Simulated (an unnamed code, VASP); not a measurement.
BeZn2S2O in VASP and in the unnamed code

INCAR

```
PREC     = Accurate       # precision mode
ENCUT    = 600            # plane-wave cutoff, eV
EDIFF    = 1E-6           # SCF threshold, eV
ISMEAR   = 0              # smearing method
SIGMA    = 0.1            # smearing width, eV
LREAL    = False          # projectors in reciprocal space
LASPH    = True           # aspherical terms in the spheres
NELM     = 100            # most SCF steps
ALGO     = Normal         # electronic algorithm
ISIF     = 3              # what is computed and relaxed
LWAVE    = False          # write WAVECAR
LCHARG   = False          # write CHGCAR
GGA      = PE             # functional
IBRION   = 2              # ionic algorithm
NSW      = 90             # ionic steps
EDIFFG   = -0.04          # ionic threshold
```

The input KPOINTS:

```
regular mesh
0
Gamma
  6 6 6
```

POSCAR

```
BeZn2S2O
1.0
   -1.9593473400      1.9593473400      5.4214258000
    1.9593473400     -1.9593473400      5.4214258000
    1.9593473400      1.9593473400     -5.4214258000
Be Zn S O
1 2 2 1
Direct
    0.0000000000      0.0000000000      0.0000000000
    0.3621850000      0.3621850000      0.0000000000
    0.6378150000      0.6378150000      0.0000000000
    0.7500000000      0.2500000000      0.5000000000
    0.2500000000      0.7500000000      0.5000000000
    0.5000000000      0.5000000000      0.0000000000
```

Input for the unnamed code:

```yaml
crystal:
  lattice:
    - [-1.95934734, 1.95934734, 5.4214258]
    - [1.95934734, -1.95934734, 5.4214258]
    - [1.95934734, 1.95934734, -5.4214258]
  atoms:
    - { symbol: Be, position: [0.0, 0.0, 0.0] }
    - { symbol: Zn, position: [0.362185, 0.362185, 0.0] }
    - { symbol: Zn, position: [0.637815, 0.637815, 0.0] }
    - { symbol: S, position: [0.75, 0.25, 0.5] }
    - { symbol: S, position: [0.25, 0.75, 0.5] }
    - { symbol: O, position: [0.5, 0.5, 0.0] }
basis:
  ecutwfc: 420
kpoints:
  mp_grid: { grid: [6, 6, 6] }
hamiltonian:
  xc: pbe
scf:
  occupations: { method: gaussian, width: 0.1 }
  lower_state_search: "off"
output:
  forces: true
  stress: true
  eigenvalues: true
relax:
  adjacent_minimum: "off"
  f_tol: 0.04
  max_steps: 70
  cell: { stress_tol: 0.4 }
```

Change from the starting cell: species swapped into the LaB2Pt2C type (I4/mmm, No. 139).

Alike in both runs: task relaxation of cell and atoms; functional PBE; k mesh 6 × 6 × 6; occupations gaussian, width 0.1 eV; no spin polarisation.

|  | VASP | unnamed code |
| --- | --- | --- |
| version | VASP 6.6.1 | unnamed code |
| potentials or method | VASP PAW PBE potentials, release 64 (Be, Zn, S, O), cutoff 600 eV | scalar-relativistic, plane waves, PAW |
| valence electrons in the cell | 44 | 44 |

VASP gave:

```
gap on the k mesh at the Fermi level, each at its own relaxed structure (eV) : none
relaxed volume (Å³/atom)                                                     : 18.65
relaxed cell length with the largest relative difference (Å)                 : 6.770
```

Problem. Estimate the unnamed code's values.

Solution. gap on the k mesh at the Fermi level, each at its own relaxed structure (eV): none; relaxed volume (Å³/atom): 18.51; relaxed cell length with the largest relative difference (Å): 6.782.

A gap of «none» marks a metal or a gap that the smearing closes.

The k mesh is coarse, so the values compare programs but aren't converged. Noted on VASP's run: the volume moved by over 15 %.

Run times:

|  | VASP | unnamed code |
| --- | --- | --- |
| wall time | not given | 58 s |
| run on | 1 core | 1 thread |
| processor | Intel Xeon Platinum 8259CL (Skylake/Cascade Lake) | Intel Xeon at 2.7 GHz |
| launch command | `mpirun -np 1 vasp_std > vasp.out` | `dft run input.yaml --threads 1 --pin off --max-ram 2560MiB --backend cpu --events-out ev --progress --plain --runs-dir out` |

Each time is that of a single run on a host shared with other jobs, which can slow it. The unnamed code's time covers its whole relaxation, of 9 steps. The unnamed code was a development build. These times show the scale of the cost.
